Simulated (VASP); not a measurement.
Set up this calculation in VASP 6.6.1, as the native input.

| Property | Result |
| --- | --- |
| Task | single point |
| Functional | PBE |
| Potentials or basis | VASP PAW PBE potentials, release 64 (In_d, As) |
| Cutoff | 520 eV |
| k mesh | 6 × 4 × 4 |
| Occupations | gaussian, width 0.2 eV |
| Spin | no spin polarisation |
| Dipole correction | no |
| Further INCAR settings | ALGO = Normal; EDIFF = 1e-07; NBANDS = 46 |

The structure of InAs lies in POSCAR:

```
InAs
1.0
    3.0931893608      3.0931893608      0.0000000000
    3.0931893608     -3.0931893608      6.1863787216
    3.0931893608     -3.0931893608     -6.1863787216
In As
4 4
Direct
    0.5000000000      0.0000000000      0.5000000000
    0.0000000000      0.5000000000      0.5000000000
    0.0000000000      0.0000000000      1.0000000000
    0.5000000000      0.5000000000      1.0000000000
    0.5000000000      0.1250000000      0.8750000000
    0.0000000000      0.6250000000      0.8750000000
    0.0000000000      0.1250000000      0.3750000000
    0.5000000000      0.6250000000      0.3750000000
```

One way to write it, as run:

INCAR

```
PREC = Accurate
ENCUT = 520
EDIFF = 1E-7
ISMEAR = 0
SIGMA = 0.2
LREAL = False
LASPH = True
NELM = 80
ALGO = Normal
ISIF = 2
LWAVE = False
LCHARG = True
GGA = PE
LELF = True
LVHAR = True
NBANDS = 46
```

KPOINTS

```
Automatic mesh
0
Gamma
  6 4 4
```

Potentials or basis: VASP PAW PBE potentials, release 64 (In_d, As).

Command:

```sh
$ cat potpaw_PBE.64/In_d/POTCAR potpaw_PBE.64/As/POTCAR > POTCAR
$ mpirun -np 1 vasp_std > vasp.out
```

It gave:

```
Pressure               : 0.1 GPa
Band gap on the k mesh : zero (filled and empty bands touch)
```

Caveat: semilocal functionals underestimate gaps, and a narrow one can read as zero; spin-orbit coupling is left out, which moves the levels of the heavy elements.

It took 9.3 min on 1 thread of Intel Xeon 8259CL (shared host), peak memory 0.47 GiB.
